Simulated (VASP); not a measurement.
# Fe (P-1) in VASP: further runs

Runs on Fe. Level: PBE. Tasks: single point.

All numbers are computed with VASP 6.6.1; they aren't measurements. Logs are shortened: lines on timing, memory, paths and dates and some standing lists are left out, and cuts for length are marked.

**1. The cell of the first run**

The typed cell holds 2 atoms: a = 2.870 Å, b = 2.870 Å, c = 2.870 Å, α = 90.00°, β = 90.00°, γ = 90.00°.

**2. Single point, PBE, collinear spin, ferromagnetic start**

Contents of INCAR:

```
SYSTEM = Fe
ALGO = Normal
EDIFF = 1E-6
ENCUT = 600
GGA = PE
GGA_COMPAT = .False.
ISIF = 2
ISMEAR = -1
ISPIN = 2
LASPH = .True.
LCHARG = .False.
LMAXMIX = 4
LORBIT = 11
LREAL = .False.
LWAVE = .False.
MAGMOM = 2.46 2.46
NBANDS = 19
NELM = 200
PREC = Accurate
SIGMA = 0.1
```

Contents of KPOINTS:

```
k-points
0
Gamma
  5 5 5
  0 0 0
```

Contents of POSCAR:

```
Fe
1.0
    2.8700000000      0.0000000000      0.0000000000
    0.0000000000      2.8700000000      0.0000000000
    0.0000000000      0.0000000000      2.8700000000
Fe
2
Direct
    0.0070259900      0.0048644700     -0.0004294600
    0.4971797400      0.4980428800      0.5027006000
```

Potentials or basis: VASP PAW PBE potentials, release 64 (Fe).

Command:

```console
$ cat potpaw_PBE.64/Fe/POTCAR > POTCAR
$ mpirun -np 1 vasp_std > vasp.out
```

OUTCAR:

```text
SYSTEM = Fe
   EDIFF = 1E-6
   ENCUT = 600
   GGA = PE
   ISIF = 2
   ISMEAR = -1
   ISPIN = 2
   LASPH = .True.
   LORBIT = 11
   LREAL = .False.
   NELM = 200
   PREC = Accurate

 ion  position               nearest neighbor table
   1  0.007  0.005  1.000-   2 2.45   2 2.46   2 2.48   2 2.49   2 2.49   2 2.50   2 2.51   2 2.52

   2  0.497  0.498  0.503-   1 2.45   1 2.46   1 2.48   1 2.49   1 2.49   1 2.50   1 2.51   1 2.52

  LATTYP: Found a simple cubic cell.
 ALAT       =     2.8700000000

  Lattice vectors:

 A1 = (   2.8700000000,   0.0000000000,   0.0000000000)
 A2 = (   0.0000000000,   2.8700000000,   0.0000000000)
 A3 = (   0.0000000000,   0.0000000000,   2.8700000000)

Analysis of symmetry for initial positions (statically):
=====================================================================
 Subroutine PRICEL returns:
 Original cell was already a primitive cell.

 Routine SETGRP: Setting up the symmetry group for a
 simple cubic supercell.

 Subroutine GETGRP returns: Found  2 space group operations
 (whereof  1 operations were pure point group operations)
 out of a pool of 48 trial point group operations.

The static configuration has the point symmetry C_1 .
 The point group associated with its full space group is S_2 .

Analysis of symmetry for dynamics (positions and initial velocities):
=====================================================================
 Subroutine PRICEL returns:
 Original cell was already a primitive cell.

 Routine SETGRP: Setting up the symmetry group for a
 simple cubic supercell.

 Subroutine GETGRP returns: Found  2 space group operations
 (whereof  1 operations were pure point group operations)
 out of a pool of 48 trial point group operations.

The dynamic configuration has the point symmetry C_1 .
 The point group associated with its full space group is S_2 .

Analysis of structural, dynamic, and magnetic symmetry:
=====================================================================
 Subroutine PRICEL returns:
 Original cell was already a primitive cell.

 Routine SETGRP: Setting up the symmetry group for a
 simple cubic supercell.

 Subroutine GETGRP returns: Found  2 space group operations
 (whereof  1 operations were pure point group operations)
 out of a pool of 48 trial point group operations.

The overall configuration has the point symmetry C_1 .
 The point group associated with its full space group is S_2 .

 Subroutine INISYM returns: Found  2 space group operations
 (whereof  1 operations are pure point group operations),
 and found     1 'primitive' translations

----------------------------------------------------------------------------------------

[... 116 lines left out ...]
   LORBIT       =     11    0 simple, 1 ext, 2 COOP (PROOUT), +10 PAW based schemes
   GGA     = PE    functional components
   LHFCALC =     F    Hartree Fock is set to
   AEXX    =    0.0000 exact exchange contribution
   IVDW    =     0    specifies the selected vdW correction
   LEPSILON=     F    determine dielectric tensor
   LRPA    =     F    only Hartree local field effects (RPA)
 spin polarized calculation
  energy-cutoff  :      600.00
  volume of cell :       23.64
 maximum number of plane-waves:       800
   NGX = 11   NGY = 11   NGZ = 11

 number of electron      15.9999997 magnetization       4.4296609

 Free energy of the ion-electron system (eV)
  ---------------------------------------------------
  ext. energy  EPLUGINS =         0.00000000
  ---------------------------------------------------
  free energy    TOTEN  =       -16.50842291 eV

  energy without entropy =      -16.44665162  energy(sigma->0) =      -16.47753727

 E-fermi :   5.3623     XC(G=0): -12.8983

 val. band max:        5.3188344368   @ k =   0.0000   0.0000   0.2000
 cond. band min:       5.4135607118   @ k =  -0.4000   0.4000   0.0000
 fundamental gap:      0.0947262750
 Fermi energy:         5.3622620699

 spin component 1

 k-point     1 :       0.0000    0.0000    0.0000
  band No.  band energies     occupation
      1      -2.7806      1.00000
      2       0.7677      1.00000
      3       0.7708      1.00000
      4       3.1702      1.00000
      5       3.1755      1.00000
      6       3.1757      1.00000
[... 517 lines left out ...]
     18      24.9123      0.00000
     19      28.5052      0.00000

 [... further k-points ...]

 spin component 2

 k-point     1 :       0.0000    0.0000    0.0000
  band No.  band energies     occupation
      1      -2.6146      1.00000
      2       2.6402      1.00000
      3       2.6431      1.00000
      4       5.0805      0.94361
      5       5.0903      0.93820
      6       5.0911      0.93773
[... 517 lines left out ...]
     18      25.5002      0.00000
     19      28.8915      0.00000

 [... further k-points ...]

------------------------ aborting loop because EDIFF is reached ----------------------------------------

  FORCE on cell =-STRESS in cart. coord.  units (eV):
  Direction    XX          YY          ZZ          XY          YZ          ZX
  --------------------------------------------------------------------------------------
  -------------------------------------------------------------------------------------
  Total       -1.1384260     -1.1345810     -1.1320276      0.0001373     -0.0000404     -0.0000509
  in kB      -77.1559972    -76.8954096    -76.7223522      0.0093066     -0.0027412     -0.0034511
  external PRESSURE =     -76.9245863 kB  Pullay stress =       0.0000000 kB

 VOLUME and BASIS-vectors are now :
 -----------------------------------------------------------------------------
  energy-cutoff  :      600.00
  volume of cell :       23.64
      direct lattice vectors                 reciprocal lattice vectors
     2.870000000  0.000000000  0.000000000     0.348432056  0.000000000  0.000000000
     0.000000000  2.870000000  0.000000000     0.000000000  0.348432056  0.000000000
     0.000000000  0.000000000  2.870000000     0.000000000  0.000000000  0.348432056

 POSITION                                       TOTAL-FORCE (eV/Angst)
 -----------------------------------------------------------------------------------
      0.02016      0.01396      2.86877        -0.226714     -0.157290      0.072243
      1.42691      1.42938      1.44275         0.226714      0.157290     -0.072243
 -----------------------------------------------------------------------------------
    total drift:                               -0.000001      0.000001      0.000008

  FREE ENERGIE OF THE ION-ELECTRON SYSTEM (eV)
  ---------------------------------------------------
  free  energy   TOTEN  =       -16.5084229132 eV

  energy  without entropy=      -16.4466516177  energy(sigma->0) =      -16.47753727

 total charge

# of ion       s       p       d       tot
------------------------------------------
    1        0.472   0.513   6.202   7.187
    2        0.472   0.513   6.202   7.187
--------------------------------------------------
tot          0.944   1.026  12.405  14.374

 magnetization (x)

# of ion       s       p       d       tot
------------------------------------------
    1       -0.011  -0.052   2.281   2.217
    2       -0.011  -0.052   2.281   2.217
--------------------------------------------------
tot         -0.023  -0.105   4.561   4.434
```

OSZICAR:

```text
N       E                     dE             d eps       ncg     rms          rms(c)
DAV:   1     0.826843568412E+02    0.82684E+02   -0.79037E+03  5092   0.118E+03
DAV:   2    -0.146701073642E+02   -0.97354E+02   -0.85859E+02  4806   0.213E+02
DAV:   3    -0.185202024600E+02   -0.38501E+01   -0.36749E+01  5203   0.539E+01
DAV:   4    -0.185533552782E+02   -0.33153E-01   -0.33133E-01  5342   0.475E+00
DAV:   5    -0.185537160723E+02   -0.36079E-03   -0.36079E-03  5263   0.450E-01    0.154E+01
DAV:   6    -0.166813090828E+02    0.18724E+01   -0.76613E+00  5242   0.562E+01    0.857E+00
DAV:   7    -0.165365800414E+02    0.14473E+00   -0.75698E-01  5402   0.159E+01    0.491E+00
DAV:   8    -0.165237203099E+02    0.12860E-01   -0.14773E-02  5717   0.960E-01    0.186E+00
DAV:   9    -0.165086895289E+02    0.15031E-01   -0.37874E-03  6986   0.840E-01    0.470E-01
DAV:  10    -0.165083529429E+02    0.33659E-03   -0.17241E-03  5712   0.509E-01    0.125E-01
DAV:  11    -0.165084190708E+02   -0.66128E-04   -0.79326E-05  5658   0.114E-01    0.576E-02
DAV:  12    -0.165084206121E+02   -0.15413E-05   -0.17529E-05  5625   0.519E-02    0.140E-02
DAV:  13    -0.165084232230E+02   -0.26109E-05   -0.20762E-06  3957   0.150E-02    0.867E-03
DAV:  14    -0.165084229132E+02    0.30979E-06   -0.82698E-07  2781   0.137E-02
   1 F= -.16508423E+02 E0= -.16477537E+02  d E =-.617713E-01  mag=     4.4299
```

stdout:

```text
POSCAR found type information on POSCAR Fe
 POSCAR found :  1 types and       2 ions
 scaLAPACK will be used
 LDA part: xc-table for (Slater+PW92), standard interpolation
 POSCAR, INCAR and KPOINTS ok, starting setup
 FFT: planning ... GRIDC
 FFT: planning ... GRID_SOFT
 FFT: planning ... GRID
 WAVECAR not read
 entering main loop
```

Run time: 35 s. Hardware: 1 thread of Intel Xeon (Emerald Rapids), shared host; peak memory 0.18 GiB.

Results:

- Free energy: -16.5084 eV
- Pressure: -7.7 GPa
- Largest force: 0.285 eV/Å
- Net moment: 4.43 μB per cell
- Site moments: Fe +2.22 μB
- Valence electrons inside the program's atomic spheres: Fe 7.19

Forces in eV/Å, atoms in the order of the input:
```
Fe  -0.227 -0.157  0.072
Fe   0.227  0.157 -0.072
```

Levels at points of the mesh, in eV from the Fermi level:
Spin up:
```
           k point  band 6  band 7  band 8  band 9  band 10  band 11  band 12  band 13  band 14  band 15
(0.00, 0.00, 0.00)   -2.19   -1.08   -1.08    0.08     0.08     0.09     9.72     9.72     9.72    15.28
```
Spin down:
```csv
k point,band 4,band 5,band 6,band 7,band 8,band 9
"(0.00, 0.00, 0.00)",-0.28,-0.27,-0.27,1.71,1.72,2.27
```

Caveat: the k points lie up to 0.44 Å⁻¹ apart.

**3. Single point, PBE, collinear spin, ferromagnetic start**

Contents of INCAR:

```
PREC = Accurate
ENCUT = 600
EDIFF = 1E-6
ISMEAR = -1
SIGMA = 0.1
LREAL = F
LASPH = T
NELM = 200
ALGO = Normal
ISIF = 2
LWAVE = F
LCHARG = F
ISPIN = 2
MAGMOM = -2.46 -2.46
LORBIT = 11
LMAXMIX = 4
GGA = PE
NBANDS = 19
GGA_COMPAT = F
```

Contents of KPOINTS:

```
Automatic mesh
0
Gamma
  5 5 5
```

POSCAR is that of step 2.

Potentials or basis: VASP PAW PBE potentials, release 64 (Fe).

Command:

```console
$ cat potpaw_PBE.64/Fe/POTCAR > POTCAR
$ mpirun -np 1 vasp_std > vasp.out
```

Run time: 37 s. Hardware: 1 thread of Intel Xeon (Emerald Rapids), shared host; peak memory 0.18 GiB.

It converged, with:

```yaml
Free_energy: -16.5084 eV
Pressure: -7.7 GPa
Largest_force: 0.285 eV/Å
Net_moment: -4.43 μB per cell
Site_moments: Fe -2.22 μB
Valence_electrons_inside_the_program's_atomic_spheres: Fe 7.19
```

Forces in eV/Å, atoms in the order of the input:
```
Fe  -0.227 -0.157  0.072
Fe   0.227  0.157 -0.072
```

Levels at points of the mesh, in eV from the Fermi level:
Spin up:
| k point | band 4 | band 5 | band 6 | band 7 | band 8 | band 9 |
| --- | --- | --- | --- | --- | --- | --- |
| (0.00, 0.00, 0.00) | -0.28 | -0.27 | -0.27 | 1.71 | 1.72 | 2.27 |
Spin down:
| k point | band 8 | band 9 | band 10 | band 11 | band 12 | band 13 |
| --- | --- | --- | --- | --- | --- | --- |
| (0.00, 0.00, 0.00) | -1.08 | 0.08 | 0.08 | 0.09 | 9.72 | 9.72 |

Caveat: the k points lie up to 0.44 Å⁻¹ apart.
